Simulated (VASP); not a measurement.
Here is a VASP 6.6.1 calculation.

Contents of INCAR:

```
PREC = Accurate
ENCUT = 600
EDIFF = 1E-6
ISMEAR = 0
SIGMA = 0.2
LREAL = F
LASPH = T
NELM = 120
ALGO = Normal
ISIF = 2
LWAVE = F
LCHARG = F
GGA = PE
NBANDS = 34
GGA_COMPAT = F
```

The input KPOINTS:

```
Automatic mesh
0
Gamma
  4 4 4
```

POSCAR

```
Zn2Sb3O2
1.0
    3.2512074099      1.8770854748      3.9375924922
   -3.2512074099      1.8770854748      3.9375924922
    0.0000000000     -3.7541709451      3.9375924944
Zn Sb O
2 3 2
Direct
    0.5000000000      0.5000000000      0.5000000000
    0.0000000000      0.0000000000      0.0000000000
    0.0000000000      0.0000000000      0.5000000000
    0.5000000000      0.0000000000      0.0000000000
    0.0000000000      0.5000000000      0.0000000000
    0.7228968799      0.7228968799      0.7228968799
    0.2771031201      0.2771031201      0.2771031201
```

Potentials or basis: VASP PAW PBE potentials, release 64 (Zn, Sb, O).

Run with:

```console
$ cat potpaw_PBE.64/Zn/POTCAR potpaw_PBE.64/Sb/POTCAR potpaw_PBE.64/O/POTCAR > POTCAR
$ mpirun -np 1 vasp_std > vasp.out
```

**Question.** Predict the band gap on the k mesh.

**Answer.** Zero (an odd number of electrons rules out a gap without spin polarisation).

**Question.** What does it give for the largest force?

**Answer.** 0.041 eV/Å.

**Question.** Predict the pressure.

**Answer.** 0.0 GPa.

Stress tensor (GPa, compression positive):
```
 0.17  0.00  0.00
 0.00  0.17  0.00
 0.00  0.00 -0.28
```

Caveat: spin-orbit coupling is left out, which moves the levels of the heavy elements; an odd number of electrons without spin polarisation forces a metal; a magnetic or distorted state may lie lower.

Timing: the PBE single point behind this (7 atoms in its input) took 2.6 min of wall time on one MPI rank of Intel Xeon 8481C. The host was shared with other jobs, which can slow a run.
